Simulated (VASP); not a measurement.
Here is a VASP 6.6.1 calculation.

File INCAR:

```
ALGO = Fast
EDIFF = 1E-6
ENCUT = 520
GGA = PS
ISIF = 2
ISMEAR = 0
KPAR = 4
LASPH = T
LCHARG = F
LREAL = F
LWAVE = F
NBANDS = 40
NELM = 80
PREC = Accurate
SIGMA = 0.15
```

The input KPOINTS:

```
k-points
0
Gamma
  14 14 14
```

The input POSCAR:

```
TiAl
1.0
    1.4239106423     -2.4662855780      4.6199447394
    1.4239106423     -2.4662855780     -4.6199447394
    2.8478212848      4.9325711560      0.0000000000
Ti Al
4 4
Direct
    0.5000000000      0.5000000000      0.5000000000
    0.0000000000      0.0000000000      0.5000000000
    0.5000000000      0.5000000000      0.0000000000
    0.0000000000      0.0000000000      0.0000000000
    0.5833333333      0.0833333333      0.1666666667
    0.0833333333      0.5833333333      0.1666666667
    0.5833333333      0.0833333333      0.6666666667
    0.0833333333      0.5833333333      0.6666666667
```

Potentials or basis: VASP PAW PBE potentials, release 64 (Ti_sv, Al).

Launch:

```bash
$ cat potpaw_PBE.64/Ti_sv/POTCAR potpaw_PBE.64/Al/POTCAR > POTCAR
$ mpirun -np 4 vasp_std > vasp.out
```

What does it give for the pressure?

0.0 GPa.

Estimate the band gap on the k mesh.

zero (bands 30 and 31 overlap by 1.03 eV).

Stress tensor (GPa, compression positive):
```
 0.05  0.00  0.00
 0.00  0.05  0.00
 0.00  0.00 -0.06
```

Caveat: the PAW data sets were made with another functional, which shifts forces and pressure a little.

The PBEsol single point behind this (8 atoms in its input) took 57 min (wall time) on 4 MPI ranks of virtual AMD Turin. The host was shared, so the time is rough.
